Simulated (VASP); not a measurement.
# SrO (P6_3/mmc) in VASP: a series of runs

The runs below take SrO through single point, with PBE, r2SCAN.

All numbers are computed with VASP 6.6.1; they aren't measurements. Logs are shortened: lines on timing, memory, paths and dates and some standing lists are left out, and cuts for length are marked.

**1. The cell of the first run**

Symmetry: P6_3/mmc, No. 194, hexagonal system. Conventional cell: a = 4.270 Å, b = 4.270 Å, c = 5.144 Å, α = 90.00°, β = 90.00°, γ = 120.00°. Sr (site symmetry -6m2) has 5 O at 2.47 to 2.57 Å within 3.3 Å. O (site symmetry -6m2) has 5 Sr at 2.47 to 2.57 Å within 3.3 Å.

**2. Single point, PBE**

INCAR reads:

```
ALGO = Normal
EDIFF = 1E-7
ENCUT = 520
GGA = PE
ISIF = 2
ISMEAR = -1
LASPH = T
LCHARG = F
LREAL = F
LWAVE = F
NBANDS = 24
NELM = 80
PREC = Accurate
SIGMA = 0.02
```

KPOINTS reads:

```
k-points
0
Gamma
  12 12 6
```

POSCAR reads:

```
SrO
1.0
    4.2700309537      0.0000000000      0.0000000000
   -2.1350154768      3.6979552808      0.0000000000
    0.0000000000      0.0000000000      5.1444468174
Sr O
2 2
Direct
    0.3333333333      0.6666666667     -0.0625000000
    0.6666666667      0.3333333333      0.4375000000
    0.3333333333      0.6666666667      0.4375000000
    0.6666666667      0.3333333333      0.9375000000
```

Potentials or basis: VASP PAW PBE potentials, release 64 (Sr_sv, O).

Command:

```bash
> cat potpaw_PBE.64/Sr_sv/POTCAR potpaw_PBE.64/O/POTCAR > POTCAR
> mpirun -np 1 vasp_std > vasp.out
```

OUTCAR:

```text
EDIFF = 1E-7
   ENCUT = 520
   GGA = PE
   ISIF = 2
   ISMEAR = -1
   LASPH = T
   LREAL = F
   NELM = 80
   PREC = Accurate

 ion  position               nearest neighbor table
   1  0.333  0.667  0.938-   4 2.47   4 2.47   4 2.47   3 2.57   3 2.57   2 3.56   2 3.56   2 3.56
                             2 3.56   2 3.56   2 3.56
   2  0.667  0.333  0.438-   3 2.47   3 2.47   3 2.47   4 2.57   4 2.57   1 3.56   1 3.56   1 3.56
                             1 3.56   1 3.56   1 3.56
   3  0.333  0.667  0.438-   2 2.47   2 2.47   2 2.47   1 2.57   1 2.57
   4  0.667  0.333  0.938-   1 2.47   1 2.47   1 2.47   2 2.57   2 2.57

  LATTYP: Found a hexagonal cell.
 ALAT       =     4.2700309537
 C/A-ratio  =     1.2047797482

  Lattice vectors:

 A1 = (   4.2700309537,   0.0000000000,   0.0000000000)
 A2 = (  -2.1350154768,   3.6979552808,   0.0000000000)
 A3 = (   0.0000000000,   0.0000000000,   5.1444468174)

Analysis of symmetry for initial positions (statically):
=====================================================================
 Subroutine PRICEL returns:
 Original cell was already a primitive cell.

 Routine SETGRP: Setting up the symmetry group for a
 hexagonal supercell.

 Subroutine GETGRP returns: Found 24 space group operations
 (whereof  6 operations were pure point group operations)
 out of a pool of 24 trial point group operations.

The static configuration has the point symmetry C_3v.
 The point group associated with its full space group is D_6h.

Analysis of symmetry for dynamics (positions and initial velocities):
=====================================================================
 Subroutine PRICEL returns:
 Original cell was already a primitive cell.

 Routine SETGRP: Setting up the symmetry group for a
 hexagonal supercell.

 Subroutine GETGRP returns: Found 24 space group operations
 (whereof  6 operations were pure point group operations)
 out of a pool of 24 trial point group operations.

The dynamic configuration has the point symmetry C_3v.
 The point group associated with its full space group is D_6h.

 Subroutine INISYM returns: Found 24 space group operations
 (whereof  6 operations are pure point group operations),
 and found     1 'primitive' translations

----------------------------------------------------------------------------------------

                                     Primitive cell
[... 82 lines left out ...]
   ions per type =               2   2
   NGX,Y,Z   is equivalent  to a cutoff of  12.46, 12.46, 12.93 a.u.
   NGXF,Y,Z  is equivalent  to a cutoff of  24.92, 24.92, 25.85 a.u.
 SYSTEM =  unknown system
   PREC   = accura    normal or accurate (medium, high low for compatibility)
   ISTART =      0    job   : 0-new  1-cont  2-samecut
   ICHARG =      2    charge: 1-file 2-atom 10-const
   ISPIN  =      1    spin polarized calculation?
   LNONCOLLINEAR =      F non collinear calculations
   LSORBIT =      F    spin-orbit coupling
   LASPH  =      T    aspherical Exc in radial PAW
   ENCUT  =  520.0 eV  38.22 Ry    6.18 a.u.   7.94  7.94  9.57*2*pi/ulx,y,z
   NELM   =     80;   NELMIN=  2; NELMDL= -5     # of ELM steps
   EDIFF  = 0.1E-06   stopping-criterion for ELM
   LREAL  =      F    real-space projection
   EDIFFG = 0.1E-05   stopping-criterion for IOM
   NSW    =      0    number of steps for IOM
   IBRION =     -1    ionic relax: 0-MD 1-quasi-New 2-CG
   NFREE  =      0    steps in history (QN), initial steepest desc. (CG)
   ISIF   =      2    stress and relaxation
   ISYM   =      2    0-nonsym 1-usesym 2-fastsym
   POTIM  = 0.5000    time-step for ionic-motion
   TEBEG  =    0.0;   TEEND  =   0.0 temperature during run
   PSTRESS=    0.0 pullay stress
   NELECT =      32.0000    total number of electrons
   NUPDOWN=      -1.0000    fix difference up-down
   EMIN   =  10.00;   EMAX   =-10.00  energy-range for DOS
   EFERMI =   0.00;   METHOD = LEGACY
   ISMEAR =    -1;   SIGMA  =   0.02  broadening in eV -4-tet -1-fermi 0-gaus
   EFERMI_NEDOS =   21; number of points for ismear=-14 and -15
   IALGO  =     38    algorithm
   IMIX   =      4    mixing-type and parameters
     AMIX     =   0.40;   BMIX     =  1.00
     AMIX_MAG =   1.60;   BMIX_MAG =  1.00
  volume/ion in A,a.u.               =      20.31       137.05
  Fermi-wavevector in a.u.,A,eV,Ry     =   1.200092  2.267844 19.595378  1.440220
  Thomas-Fermi vector in A             =   2.335937
   LORBIT       =      0    0 simple, 1 ext, 2 COOP (PROOUT), +10 PAW based schemes
   GGA     = PE    functional components
[... 5 lines left out ...]
 non-spin polarized calculation
  energy-cutoff  :      520.00
  volume of cell :       81.23
 maximum number of plane-waves:      2208
 NGX is ok and might be reduce to    32

 number of electron      32.0000008 magnetization

 Free energy of the ion-electron system (eV)
  ---------------------------------------------------
  ext. energy  EPLUGINS =         0.00000000
  ---------------------------------------------------
  free energy    TOTEN  =       -23.89493073 eV

  energy without entropy =      -23.89493073  energy(sigma->0) =      -23.89493073

 E-fermi :   1.1757     XC(G=0):  -8.9595

 val. band max:        0.7835014951   @ k =   0.0000   0.0000   0.0000
 cond. band min:       3.4230974249   @ k =   0.0000   0.0000   0.0000
 fundamental gap:      2.6395959298
 Fermi energy:         1.1757132720

 k-point     1 :       0.0000    0.0000    0.0000
  band No.  band energies     occupation
      1     -31.6214      2.00000
      2     -31.4528      2.00000
      3     -14.2570      2.00000
      4     -14.2550      2.00000
      5     -14.1596      2.00000
      6     -13.7617      2.00000
[... 637 lines left out ...]
     23       9.5522      0.00000
     24       9.6813      0.00000

 [... further k-points ...]
[... 5 lines left out ...]
  --------------------------------------------------------------------------------------
  -------------------------------------------------------------------------------------
  Total        0.7977239      0.7977239      1.0253944      0.0000000     -0.0000000      0.0000000
  in kB       15.7337352     15.7337352     20.2241452      0.0000000     -0.0000000      0.0000000
  external PRESSURE =      17.2305385 kB  Pullay stress =       0.0000000 kB

 VOLUME and BASIS-vectors are now :
 -----------------------------------------------------------------------------
  energy-cutoff  :      520.00
  volume of cell :       81.23
      direct lattice vectors                 reciprocal lattice vectors
     4.270030954  0.000000000  0.000000000     0.234190340  0.135209856  0.000000000
    -2.135015477  3.697955281  0.000000000     0.000000000  0.270419711  0.000000000
     0.000000000  0.000000000  5.144446817     0.000000000  0.000000000  0.194384360

 POSITION                                       TOTAL-FORCE (eV/Angst)
 -----------------------------------------------------------------------------------
     -0.00000      2.46530      4.82292         0.000000     -0.000000     -0.000000
      2.13502      1.23265      2.25070        -0.000000      0.000000     -0.000000
     -0.00000      2.46530      2.25070        -0.000000      0.000000      0.000000
      2.13502      1.23265      4.82292         0.000000     -0.000000      0.000000
 -----------------------------------------------------------------------------------
    total drift:                               -0.000000      0.000000      0.000000

  FREE ENERGIE OF THE ION-ELECTRON SYSTEM (eV)
  ---------------------------------------------------
  free  energy   TOTEN  =       -23.8949307310 eV

  energy  without entropy=      -23.8949307310  energy(sigma->0) =      -23.89493073
```

stdout:

```text
POSCAR found type information on POSCAR SrO
 POSCAR found :  2 types and       4 ions
 scaLAPACK will be used
 LDA part: xc-table for (Slater+PW92), standard interpolation
 POSCAR, INCAR and KPOINTS ok, starting setup
 FFT: planning ... GRIDC
 FFT: planning ... GRID_SOFT
 FFT: planning ... GRID
 WAVECAR not read
 entering main loop
```

It took 65 s on 1 thread of Intel Xeon 6975P-C (Granite Rapids), shared host; peak memory 0.27 GiB.

What came out:

* Free energy: -23.8949 eV
* Pressure: 1.7 GPa
* Band gap on the k mesh: 2.64 eV

Levels at points of the mesh, in eV from the valence-band top:
| k point | band 13 | band 14 | band 15 | band 16 | band 17 | band 18 | band 19 | band 20 |
| --- | --- | --- | --- | --- | --- | --- | --- | --- |
| (0.00, 0.00, 0.00) | -0.90 | -0.90 | -0.33 | 0.00 | 2.64 | 6.12 | 6.12 | 7.13 |
| (0.50, 0.00, 0.00) | -0.37 | -0.36 | -0.34 | -0.27 | 4.29 | 4.83 | 5.06 | 7.16 |
| (0.00, 0.00, 0.50) | -1.10 | -1.10 | -1.10 | -1.10 | 4.34 | 4.34 | 7.86 | 7.86 |
| (0.50, 0.00, 0.50) | -0.91 | -0.91 | -0.44 | -0.44 | 4.93 | 4.93 | 7.40 | 7.40 |

Caveat: the structure was generated, so it needn't be the stable form of SrO.

**3. Single point, PBE (strain +4.0%)**

INCAR reads:

```
PREC = Accurate
ENCUT = 520
EDIFF = 1E-6
ISMEAR = -1
SIGMA = 0.02
LREAL = F
LASPH = T
NELM = 60
ALGO = Normal
ISIF = 2
LWAVE = F
LCHARG = F
GGA = PE
NBANDS = 24
```

KPOINTS reads:

```
regular mesh
0
Gamma
  12 12 6
```

POSCAR reads:

```
SrO
1.0
    4.4408321918      0.0000000000      0.0000000000
   -2.2204160959      3.8458734921      0.0000000000
    0.0000000000      0.0000000000      5.3502246901
Sr O
2 2
Direct
    0.3333333333      0.6666666667     -0.0625000000
    0.6666666667      0.3333333333      0.4375000000
    0.3333333333      0.6666666667      0.4375000000
    0.6666666667      0.3333333333      0.9375000000
```

Potentials or basis: VASP PAW PBE potentials, release 64 (Sr_sv, O).

Command:

```bash
> cat potpaw_PBE.64/Sr_sv/POTCAR potpaw_PBE.64/O/POTCAR > POTCAR
> mpirun -np 1 vasp_std > vasp.out
```

It took 71 s on 1 thread of Intel Xeon 6975P-C (Granite Rapids), shared host; peak memory 0.3 GiB.

The run converged. Its results:

* Free energy: -23.7638 eV
* Pressure: -5.3 GPa
* Band gap on the k mesh: 2.28 eV

Stress tensor (GPa, compression positive):
```
-5.18  0.00  0.00
 0.00 -5.18  0.00
 0.00  0.00 -5.48
```

Levels at points of the mesh, in eV from the valence-band top:
| k point | band 14 | band 15 | band 16 | band 17 | band 18 | band 19 |
| --- | --- | --- | --- | --- | --- | --- |
| (0.00, 0.00, 0.00) | -0.80 | -0.48 | 0.00 | 2.28 | 5.83 | 5.83 |
| (0.50, 0.00, 0.00) | -0.42 | -0.34 | -0.24 | 4.09 | 4.65 | 4.89 |
| (0.00, 0.00, 0.50) | -0.93 | -0.93 | -0.93 | 3.94 | 3.94 | 7.29 |
| (0.50, 0.00, 0.50) | -0.76 | -0.44 | -0.44 | 4.67 | 4.67 | 6.91 |

Caveat: the cell differs from its parent crystal (strain +4.0%); the cell stands under tension; the structure was generated, so it needn't be the stable form of SrO. A k mesh can miss the band edges.

**4. Single point, r2SCAN**

POSCAR reads:

```
SrO
1.0
    4.2700309537      0.0000000000      0.0000000000
   -2.1350154768      3.6979552808      0.0000000000
    0.0000000000      0.0000000000      5.1444468174
Sr O
2 2
Direct
    0.3333333333      0.6666666667     -0.0625000000
    0.6666666667      0.3333333333      0.4375000000
    0.3333333333      0.6666666667      0.4375000000
    0.6666666667      0.3333333333      0.9375000000
```

INCAR.step1 reads:

```
PREC     = Accurate       # precision mode
ENCUT    = 520            # plane-wave cutoff, eV
ISMEAR   = 0              # smearing method
SIGMA    = 0.01           # smearing width, eV
LREAL    = False          # projectors in reciprocal space
LASPH    = True           # aspherical terms in the spheres
NELM     = 80             # most SCF steps
NBANDS   = 24             # bands
GGA      = PE             # functional
ALGO     = Normal         # electronic algorithm
EDIFF    = 1E-4           # SCF threshold, eV
LWAVE    = True           # write WAVECAR
LCHARG   = False          # write CHGCAR
```

INCAR.step2 reads:

```
PREC     = Accurate       # precision mode
ENCUT    = 520            # plane-wave cutoff, eV
EDIFF    = 1E-6           # SCF threshold, eV
ISMEAR   = 0              # smearing method
SIGMA    = 0.01           # smearing width, eV
LREAL    = False          # projectors in reciprocal space
LASPH    = True           # aspherical terms in the spheres
NELM     = 80             # most SCF steps
ALGO     = Normal         # electronic algorithm
ISIF     = 2              # what is computed and relaxed
LWAVE    = False          # write WAVECAR
LCHARG   = False          # write CHGCAR
METAGGA  = R2SCAN         # meta-GGA
LMIXTAU  = True         
NBANDS   = 24             # bands
ISTART   = 1
```

KPOINTS is that of step 3.

Command:

```bash
> cat potpaw_PBE.64/Sr_sv/POTCAR potpaw_PBE.64/O/POTCAR > POTCAR
> cp INCAR.step1 INCAR
> mpirun -np 1 vasp_std > vasp.out
> cp INCAR.step2 INCAR
> mpirun -np 1 vasp_std > vasp.out
```

It took 2.7 min on 1 thread of Intel Xeon 6975P-C (Granite Rapids), shared host; peak memory 0.29 GiB.

The run converged. Its results:

| Item | Value |
| --- | --- |
| Free energy | -53.7642 eV |
| Pressure | 0.5 GPa |
| Band gap on the k mesh | 3.02 eV |

Levels at points of the mesh, in eV from the valence-band top:
```tsv
k point	band 13	band 14	band 15	band 16	band 17	band 18	band 19	band 20
(0.00, 0.00, 0.00)	-0.89	-0.89	-0.32	0.00	3.02	6.73	6.73	7.70
(0.50, 0.00, 0.00)	-0.36	-0.35	-0.33	-0.27	4.63	5.26	5.62	7.85
(0.00, 0.00, 0.50)	-1.09	-1.09	-1.09	-1.09	4.72	4.72	8.49	8.49
(0.50, 0.00, 0.50)	-0.90	-0.90	-0.43	-0.43	5.29	5.29	8.00	8.00
```

Caveat: the structure was generated, so it needn't be the stable form of SrO; the PAW data sets were made with another functional, which shifts forces and pressure a little.

**5. The runs side by side**

```csv
level,cell,smearing,gap on the mesh (eV),pressure (GPa)
PBE,"a = 4.270, b = 4.270, c = 5.144 Å, angles 90.0, 90.0, 120.0°, 4 atoms",fermi-dirac 0.02 eV,2.64,1.7
PBE,"a = 4.441, b = 4.441, c = 5.350 Å, angles 90.0, 90.0, 120.0°, 4 atoms",fermi-dirac 0.02 eV,2.28,-5.3
r2SCAN,"a = 4.270, b = 4.270, c = 5.144 Å, angles 90.0, 90.0, 120.0°, 4 atoms",gaussian 0.01 eV,3.02,0.5
```

Alike in all rows: task single point; potentials or basis VASP PAW PBE potentials, release 64 (Sr_sv, O); no spin polarisation; k mesh 12 × 12 × 6; cutoff (eV) 520.

Caveats: the structure was generated, so it needn't be the stable form of SrO; the cell stands under tension (at least some runs); the PAW data sets were made with another functional, which shifts forces and pressure a little (at least some runs).

Total energies depend on the potentials used, so only differences within one code and one set of settings carry meaning.
